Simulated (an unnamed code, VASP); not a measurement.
**PbSe in VASP and in the unnamed code**

```xyz
4
Lattice="2.1474 -3.6718 0.0000 2.1474 3.6718 0.0000 0.0000 0.0000 8.1376" Properties=species:S:1:pos:R:3 pbc="T T T"
Pb    2.1474   -2.4651    5.8710
Pb    2.1474    2.4651    1.8022
Se    2.1474    0.0107    0.2310
Se    2.1474   -0.0107    4.2998
```

Change from the starting cell: the structure that the rattled cell fell into.

Alike in both runs: task single point; functional PBE; k mesh 6 × 6 × 2; occupations gaussian, width 0.1 eV; no spin polarisation.

|  | VASP | unnamed code |
| --- | --- | --- |
| version | VASP 6.6.1 | unnamed code |
| potentials or method | VASP PAW PBE potentials, release 64 (Pb_d, Se) | scalar-relativistic, plane waves, PAW |
| plane-wave cutoff (eV) | 520 | 420 |
| valence electrons in the cell | 40 | 60 |

|  | VASP | unnamed code | unnamed code less VASP |
| --- | --- | --- | --- |
| gap on the k mesh at the Fermi level (eV) | 0.93 | 0.92 | -0.009 |
| least direct gap on the mesh (eV) | 0.96 | 0.96 | -0.002 |
| pressure (GPa) | 0.0 | 0.0 | 0.00 |
| traceless stress, the component that is largest in VASP (GPa) | -0.17 | -0.17 | -0.002 |
| rms of the force components (eV/Å) | 0.039 | 0.035 | -0.0049 |

Atom by atom the forces differ by 0.005 eV/Å (rms over components). VASP's potentials hold 40 valence electrons a cell and the unnamed code's 60, so a difference there can come from the potentials and not from the codes.

Spin-orbit coupling is off throughout.

Time and hardware:

|  | VASP | unnamed code |
| --- | --- | --- |
| wall time | not given | 10 s |
| run on | 1 core | 1 thread |
| processor | Intel Xeon 6975P-C (Granite Rapids) | Arm Neoverse V1 |
| launch command | `mpirun -np 1 vasp_std > vasp.out` | `dft run input.yaml --threads 1 --pin off --max-ram 2048MiB --backend cpu --events-out ev --progress --plain --runs-dir out` |

Each time is that of a single run on a host shared with other jobs, which can slow it. A time includes anything else that the run computed. The unnamed code was a development build.
